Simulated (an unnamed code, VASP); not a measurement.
## BeRe2 in VASP and in the unnamed code

```
CELL_PARAMETERS angstrom
5.19638 0.00000 0.00000
0.00000 5.19638 0.00000
0.00000 0.00000 2.96317
ATOMIC_POSITIONS crystal
Be 0.00000 0.00000 0.00000
Be 0.50000 0.50000 0.50000
Re 0.28968 0.28968 0.00000
Re 0.21032 0.78968 0.50000
Re 0.71032 0.71032 0.00000
Re 0.78968 0.21032 0.50000
```

Alike in both runs: functional PBE; k mesh 8 × 8 × 12; occupations gaussian, width 0.1 eV; no spin polarisation.

The unnamed code relaxed the structure, and its values are those at the end. VASP's run is a single point on that final structure, the one shown.

```csv
,VASP,unnamed code
version,VASP 6.6.1,unnamed code
potentials or method,"VASP PAW PBE potentials, release 64 (Be, Re)","scalar-relativistic, plane waves, PAW"
plane-wave cutoff (eV),520,420
valence electrons in the cell,32,64
```

The unnamed code gave:

* gap on the k mesh at the Fermi level (eV): none
* pressure (GPa): 0.0
* rms of the force components (eV/Å): 0.001

Task: Which values does VASP return?

Result: gap on the k mesh at the Fermi level (eV): none; pressure (GPa): 0.2; rms of the force components (eV/Å): 0.004.

A gap of «none» marks a metal or a gap that the smearing closes. VASP's potentials hold 32 valence electrons a cell and the unnamed code's 64, so a difference there can come from the potentials and not from the codes.

Spin-orbit coupling is off throughout.

Time and hardware:

|  | VASP | unnamed code |
| --- | --- | --- |
| wall time | not given | 91 s |
| run on | 1 core | 1 thread |
| processor | Intel Xeon Platinum 8488C (Sapphire Rapids) | Arm Neoverse V1 |
| launch command | `mpirun -np 1 vasp_std > vasp.out` | `dft run input.yaml --threads 1 --pin off --max-ram 2560MiB --backend cpu --events-out ev --progress --plain --runs-dir out` |

Each time is that of a single run on a shared host, so it is rough. The unnamed code's time covers its whole relaxation, of 5 steps. The unnamed code was a development build. These times show the scale of the cost.
